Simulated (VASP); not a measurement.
Au, 2 atoms in the cell. The structure is hexagonal, space group P6_3/mmc (No. 194). Conventional cell: a = 2.881 Å, b = 2.881 Å, c = 4.847 Å, α = 90.00°, β = 90.00°, γ = 120.00°. Within 3.8 Å of Au (site symmetry -6m2) lie 12 Au at 2.88 to 2.94 Å. This isn't the form of Au at room conditions, which is fcc.

```yaml
Program: VASP 6.6.1
Task: single point
Functional: PBE
Potentials_or_basis: VASP PAW PBE potentials, release 64 (Au)
Cutoff: 520 eV
k_mesh: 18 × 18 × 10
Occupations: fermi-dirac, width 0.05 eV
Spin: no spin polarisation
Dipole_correction: no
Further_INCAR_settings: ALGO = Normal; EDIFF = 1e-07; NBANDS = 18
```

Potentials or basis: VASP PAW PBE potentials, release 64 (Au).

The run is started by

```sh
$ cat potpaw_PBE.64/Au/POTCAR > POTCAR
$ mpirun -np 1 vasp_std > vasp.out
```

Hardware: 1 thread of Intel(R) Xeon(R) 6975P-C (Granite Rapids) (shared host).

**Question.** How long does it take, and how much memory?

**Answer.** Run time: 34 s on 1 thread of Intel(R) Xeon(R) 6975P-C (Granite Rapids) (shared host), peak memory 0.24 GiB. Counts: scf iterations 12, k points 222.
